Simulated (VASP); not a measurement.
# Si15H2C16 (a cell with a defect) in VASP: further runs, part 2 of 2

VASP 6.6.1. Earlier steps stand in the parts before.

## 3. Single point, PBE, collinear spin

INCAR

```
SYSTEM = Si15H2C16
ALGO = Normal
EDIFF = 1E-6
ENCUT = 520
GGA = PE
GGA_COMPAT = .False.
ISIF = 2
ISMEAR = -1
ISPIN = 2
LASPH = .True.
LCHARG = .False.
LORBIT = 11
LREAL = Auto
LWAVE = .False.
MAGMOM = 0 0 0 0 0 0 0 0 0 0 0 0.01 0 0 0 0.05 0.18 0.02 0.06 0.05 0.04 0.02 0.06 0.05 0.04 0.04 0.05 0.06 0.04 0.38 0.07 0.01 0.01
NBANDS = 89
NELECT = 124.0
NELM = 200
NUPDOWN = 2.0
PREC = Accurate
SIGMA = 0.01
```

KPOINTS

```
k-points
0
Gamma
  1 1 1
  0 0 0
```

POSCAR

```
Si15H2C16
1.0
    6.1879230256      0.0000000581      0.0000000000
   -3.0939615631      5.3588985078      0.0000000000
    0.0000000000      0.0000000000     10.1287833594
Si C H
15 16 2
Direct
    0.3356821366      0.1642836730      0.9393154559
    0.0032481999     -0.0043576383      0.6903823410
   -0.0068011417     -0.0044976084      0.1899688945
    0.3355333331      0.6659738454      0.9388301435
    0.1657952951      0.8342297068      0.4405645916
    0.0023286719      0.4966980561      0.6887593492
   -0.0082999028      0.5103486178      0.1903554060
    0.8344879637      0.1634109696      0.9389278313
    0.6604076451      0.3331301812      0.4395017628
    0.5040620061     -0.0021171353      0.6901803114
    0.4970814699      0.0042778623      0.1884257010
    0.8346194328      0.6640389356      0.9394228162
    0.6724776294      0.8452970887      0.4416421240
    0.4994269277      0.4970238351      0.6920747262
    0.5063732216      0.5098788443      0.1899803313
    0.3365644829      0.1630265025      0.7513420472
    0.1621558728      0.3398251749      0.2210651643
    0.0001749935     -0.0057077070      0.5038690266
    0.0006225330     -0.0012401723      0.0007252314
    0.3356406471      0.6640164680      0.7509043050
    0.1658188021      0.8408632776      0.2517676771
   -0.0071994368      0.5081552370      0.5030882235
    0.0022621930      0.4971983092      0.0010707245
    0.8372382565      0.1632131850      0.7507809918
    0.6605664112      0.3357195331      0.2512270323
    0.4986217547      0.0030693152      0.5017746991
    0.5010987727     -0.0017233942      0.0008729174
    0.8372978808      0.6622010867      0.7523517025
    0.6624250711      0.8400794664      0.2506731892
    0.5313772264      0.5234005345      0.5069641286
    0.5004717783      0.4988185082      0.0008918894
    0.1312951034      0.1909978047      0.4752253020
    0.0890816215      0.4142884881      0.4620150980
```

Potentials or basis: VASP PAW PBE potentials, release 64 (Si, C, H).

Command:

```
$ cat potpaw_PBE.64/Si/POTCAR potpaw_PBE.64/C/POTCAR potpaw_PBE.64/H/POTCAR > POTCAR
$ mpirun -np 1 vasp_gam > vasp.out
```

OUTCAR:

```text
SYSTEM = Si15H2C16
   EDIFF = 1E-6
   ENCUT = 520
   GGA = PE
   ISIF = 2
   ISMEAR = -1
   ISPIN = 2
   LASPH = .True.
   LORBIT = 11
   LREAL = Auto
   NELECT = 124.0
   NELM = 200
   NUPDOWN = 2.0
   PREC = Accurate

 ion  position               nearest neighbor table
   1  0.336  0.164  0.939-  27 1.88  31 1.90  19 1.90  16 1.90  11 3.06  14 3.07   4 3.08   2 3.09
                             8 3.09  12 3.09  10 3.10  12 3.10   8 3.10   4 3.10   3 3.13  15 3.14
   2  0.003  0.996  0.690-  18 1.89  24 1.89  16 1.89  28 1.89   5 3.07  13 3.08   6 3.08  12 3.09
                            14 3.09   1 3.09  10 3.09  10 3.10   8 3.10  14 3.10   6 3.10
   3  0.993  0.996  0.190-  21 1.86  17 1.87  29 1.88  19 1.92   7 3.00  15 3.01  13 3.08   8 3.09
                            11 3.09  11 3.10  12 3.10   5 3.11   1 3.13
   4  0.336  0.666  0.939-  31 1.89  27 1.89  23 1.89  20 1.90  14 3.07   8 3.08   1 3.08  10 3.08
                            15 3.09  12 3.09  12 3.09   6 3.10   1 3.10   8 3.11  11 3.11   7 3.15
   5  0.166  0.834  0.441-  18 1.86  22 1.86  26 1.89  21 1.91   2 3.07   7 3.07   9 3.07  13 3.09
                             6 3.10  13 3.10   3 3.11  11 3.11  10 3.11   9 3.11
   6  0.002  0.497  0.689-  22 1.88  28 1.88  20 1.89  24 1.89  14 3.08   2 3.08  10 3.08   5 3.10
                             4 3.10   8 3.10  10 3.10   2 3.10  12 3.11  14 3.11   9 3.12
   7  0.992  0.510  0.190-  17 1.85  21 1.88  25 1.88  23 1.92   3 3.00  15 3.00  12 3.04   5 3.07
                             9 3.09  11 3.09  11 3.10   4 3.15
   8  0.834  0.163  0.939-  19 1.88  27 1.89  23 1.90  24 1.91  10 3.08   4 3.08   3 3.09   1 3.09
                            12 3.09   2 3.10  12 3.10   1 3.10   6 3.10   4 3.11  11 3.11
   9  0.660  0.333  0.440-  30 1.85  26 1.88  22 1.89  25 1.91  13 3.06   5 3.07   7 3.09  15 3.09
                            11 3.09  14 3.09  10 3.11   5 3.11   6 3.12  13 3.13
  10  0.504  0.998  0.690-  16 1.89  24 1.89  20 1.89  26 1.91  13 3.05   8 3.08   4 3.08   6 3.08
                            14 3.09   2 3.09   2 3.10   1 3.10   6 3.10  14 3.10   9 3.11   5 3.11
  11  0.497  0.004  0.188-  29 1.88  25 1.89  21 1.89  27 1.90   1 3.06  15 3.09   3 3.09   7 3.09
                             9 3.09   7 3.10   3 3.10  15 3.10   8 3.11   5 3.11   4 3.11  13 3.13
  12  0.835  0.664  0.939-  28 1.89  31 1.90  23 1.90  19 1.90   7 3.04  14 3.08   2 3.09  15 3.09
                             1 3.09   8 3.09   4 3.09   4 3.09   8 3.10   3 3.10   1 3.10   6 3.11
  13  0.672  0.845  0.442-  30 1.85  18 1.87  26 1.88  29 1.94  10 3.05   9 3.06   3 3.08   2 3.08
                             5 3.09   5 3.10  15 3.12  11 3.13   9 3.13
  14  0.499  0.497  0.692-  20 1.87  30 1.88  16 1.89  28 1.91   4 3.07   1 3.07   6 3.08  12 3.08
                            10 3.09   2 3.09   9 3.09   2 3.10  10 3.10   6 3.11
  15  0.506  0.510  0.190-  25 1.87  17 1.87  29 1.87  31 1.92   7 3.00   3 3.01   9 3.09  12 3.09
                            11 3.09   4 3.09  11 3.10  13 3.12   1 3.14
  16  0.337  0.163  0.751-  10 1.89  14 1.89   2 1.89   1 1.90
  17  0.162  0.340  0.221-   7 1.85  15 1.87   3 1.87
  18  0.000  0.994  0.504-  32 1.11   5 1.86  13 1.87   2 1.89
  19  0.001  0.999  0.001-   8 1.88  12 1.90   1 1.90   3 1.92
  20  0.336  0.664  0.751-  14 1.87  10 1.89   6 1.89   4 1.90
  21  0.166  0.841  0.252-   3 1.86   7 1.88  11 1.89   5 1.91
  22  0.993  0.508  0.503-  33 1.10   5 1.86   6 1.88   9 1.89
  23  0.002  0.497  0.001-   4 1.89   8 1.90  12 1.90   7 1.92
  24  0.837  0.163  0.751-  10 1.89   2 1.89   6 1.89   8 1.91
  25  0.661  0.336  0.251-  15 1.87   7 1.88  11 1.89   9 1.91
  26  0.499  0.003  0.502-   9 1.88  13 1.88   5 1.89  10 1.91
  27  0.501  0.998  0.001-   1 1.88   4 1.89   8 1.89  11 1.90
  28  0.837  0.662  0.752-   6 1.88   2 1.89  12 1.89  14 1.91
  29  0.662  0.840  0.251-  15 1.87  11 1.88   3 1.88  13 1.94
  30  0.531  0.523  0.507-  13 1.85   9 1.85  14 1.88
  31  0.500  0.499  0.001-   4 1.89  12 1.90   1 1.90  15 1.92
  32  0.131  0.191  0.475-  18 1.11
  33  0.089  0.414  0.462-  22 1.10

  LATTYP: Found a hexagonal cell.
 ALAT       =     6.1879230256
 C/A-ratio  =     1.6368631797

  Lattice vectors:
[... 206 lines left out ...]
  Thomas-Fermi vector in A             =   2.310816
   LORBIT       =     11    0 simple, 1 ext, 2 COOP (PROOUT), +10 PAW based schemes
   GGA     = PE    functional components
   LHFCALC =     F    Hartree Fock is set to
   AEXX    =    0.0000 exact exchange contribution
   IVDW    =     0    specifies the selected vdW correction
   LEPSILON=     F    determine dielectric tensor
   LRPA    =     F    only Hartree local field effects (RPA)
 spin polarized calculation
  energy-cutoff  :      520.00
  volume of cell :      335.88
 maximum number of plane-waves:      4519
 NGX is ok and might be reduce to    48

 number of electron     123.9999999 magnetization       1.9999847

 Free energy of the ion-electron system (eV)
  ---------------------------------------------------
  ext. energy  EPLUGINS =         0.00000000
  ---------------------------------------------------
  free energy    TOTEN  =      -235.72567479 eV

  energy without entropy =     -235.72512892  energy(sigma->0) =     -235.72540185

 E-fermi :   7.5860     XC(G=0): -10.9975

 val. band max:        7.6460266703   @ k =   0.0000   0.0000   0.0000
 cond. band min:       7.6406281573   @ k =   0.0000   0.0000   0.0000
 fundamental gap:     -0.0053985130
 Fermi energy:         7.8925463832

 spin component 1

 k-point     1 :       0.0000    0.0000    0.0000
  band No.  band energies     occupation
      1      -7.7193      1.00000
      2      -6.6188      1.00000
      3      -6.4474      1.00000
      4      -4.4870      1.00000
      5      -4.4551      1.00000
      6      -4.3567      1.00000
[... 66 lines left out ...]
     73      12.0309      0.00000
     74      12.3497      0.00000
 Fermi energy:         7.5859946211

 spin component 2

 k-point     1 :       0.0000    0.0000    0.0000
  band No.  band energies     occupation
      1      -7.6434      1.00000
      2      -6.5226      1.00000
      3      -6.3683      1.00000
      4      -4.4090      1.00000
      5      -4.3738      1.00000
      6      -4.2618      1.00000
[... 66 lines left out ...]
     73      12.0541      0.00000
     74      12.3921      0.00000
 [bands above 74 left out]

------------------------ aborting loop because EDIFF is reached ----------------------------------------

  FORCE on cell =-STRESS in cart. coord.  units (eV):
  Direction    XX          YY          ZZ          XY          YZ          ZX
  --------------------------------------------------------------------------------------
  -------------------------------------------------------------------------------------
  Total        0.0715587      0.1368376    -31.2029004     -1.3431864     -0.3788093     -0.1396282
  in kB        0.3413463      0.6527372   -148.8427989     -6.4072129     -1.8069808     -0.6660486
  external PRESSURE =     -49.2829052 kB  Pullay stress =       0.0000000 kB

 VOLUME and BASIS-vectors are now :
 -----------------------------------------------------------------------------
  energy-cutoff  :      520.00
  volume of cell :      335.88
      direct lattice vectors                 reciprocal lattice vectors
     6.187923026  0.000000058  0.000000000     0.161605112  0.093302757  0.000000000
    -3.093961563  5.358898508  0.000000000    -0.000000002  0.186605511  0.000000000
     0.000000000  0.000000000 10.128783359     0.000000000  0.000000000  0.098728541

 POSITION                                       TOTAL-FORCE (eV/Angst)
 -----------------------------------------------------------------------------------
      1.56889      0.88038      9.51412        -0.570859      0.037705      0.187480
     -3.06038      5.33555      6.99273         0.201687      0.291693      0.419041
      3.06579      5.33480      1.92415        -0.412075      1.027425      0.151011
      0.01576      3.56889      9.50921        -0.407200     -0.204521      0.265418
     -1.55515      4.47055      4.46238         0.356694      0.159026     -0.206152
     -1.52236      2.66175      6.97629         0.397711     -0.064173      0.507847
[... 25 lines left out ...]
      0.22150      1.02354      4.81345        -0.387753     -1.153473      0.078809
     -0.73056      2.22013      4.67965        -0.735445      0.424601      0.116251
 -----------------------------------------------------------------------------------
    total drift:                               -0.051695      0.051442     -0.027107

  FREE ENERGIE OF THE ION-ELECTRON SYSTEM (eV)
  ---------------------------------------------------
  free  energy   TOTEN  =      -235.7256747887 eV

  energy  without entropy=     -235.7251289195  energy(sigma->0) =     -235.72540185

 total charge

# of ion       s       p       d       tot
------------------------------------------
    1        0.665   0.967   0.000   1.633
    2        0.667   0.969   0.000   1.636
    3        0.661   0.980   0.000   1.642
    4        0.666   0.970   0.000   1.636
    5        0.676   0.988   0.000   1.664
    6        0.666   0.969   0.000   1.635
[... 25 lines left out ...]
   32        0.612   0.050   0.000   0.662
   33        0.621   0.052   0.000   0.674
--------------------------------------------------
tot         24.032  42.497   0.000  66.530

 magnetization (x)

# of ion       s       p       d       tot
------------------------------------------
    1       -0.001   0.002   0.000   0.002
    2       -0.001   0.003   0.000   0.002
    3       -0.002  -0.002   0.000  -0.003
    4       -0.001   0.002   0.000   0.001
    5       -0.001  -0.001   0.000  -0.002
    6       -0.001   0.002   0.000   0.001
[... 25 lines left out ...]
   32        0.014   0.002   0.000   0.016
   33        0.016   0.002   0.000   0.017
--------------------------------------------------
tot          0.077   1.014   0.000   1.091
```

It took 2.6 min on 1 thread of Intel Xeon 8481C, shared host; peak memory 0.55 GiB.

Results:

```yaml
Free_energy: -235.7257 eV
Largest_force: 1.403 eV/Å
Net_moment: 2.00 μB per cell
Site_moments: Si +0.00, -0.00, -0.01, +0.01 (each value once); C +0.04, +0.16, +0.05, +0.03, +0.06, +0.32 (each value once); H +0.02 μB
Valence_electrons_inside_the_program's_atomic_spheres: Si 1.63, 1.64, 1.66, 1.62, 1.65 (each value once); C 2.55, 2.44, 2.59, 2.53, 2.56, 2.58, 2.52, 2.54 (each value once); H 0.66, 0.67
```

Forces on the atoms (eV/Å):
```
Si  -0.571  0.038  0.187
Si   0.202  0.292  0.419
Si  -0.412  1.027  0.151
Si  -0.407 -0.205  0.265
Si   0.357  0.159 -0.206
Si   0.398 -0.064  0.508
Si   0.645 -0.602  0.269
Si  -0.374  0.090  0.167
Si   0.066 -0.140 -0.350
Si   0.137  0.096 -0.037
Si  -0.173 -0.072  0.171
Si  -0.442 -0.042  0.764
Si  -0.733 -0.067 -0.998
Si   0.280 -0.008  0.128
Si  -1.234 -0.581  0.329
C   -0.377  0.090 -0.132
C    0.390 -0.044 -1.002
C    0.692  0.370  0.327
C    0.495 -0.113 -0.359
C   -0.381  0.018 -0.138
C   -0.066 -0.446  0.123
C    0.100 -0.103 -0.154
C    0.139  0.189 -0.341
C   -0.260 -0.011 -0.258
C    0.310  0.399  0.168
C   -0.134 -0.085 -0.363
C    0.278  0.151  0.052
C   -0.352  0.067 -0.667
C    0.864 -0.229  0.517
C    1.108  0.389  0.722
C    0.580  0.168 -0.457
H   -0.388 -1.153  0.079
H   -0.735  0.425  0.116
```

Caveat: the k points lie up to 1.17 Å⁻¹ apart, too coarse for converged energies, forces and pressures; the cell carries a net charge on a neutralising background, which shifts energy and pressure; the cell is charged against a uniform background, so pressure and absolute levels hang on convention; the total moment is fixed, so each spin has its own Fermi level and the state may be an excited one.
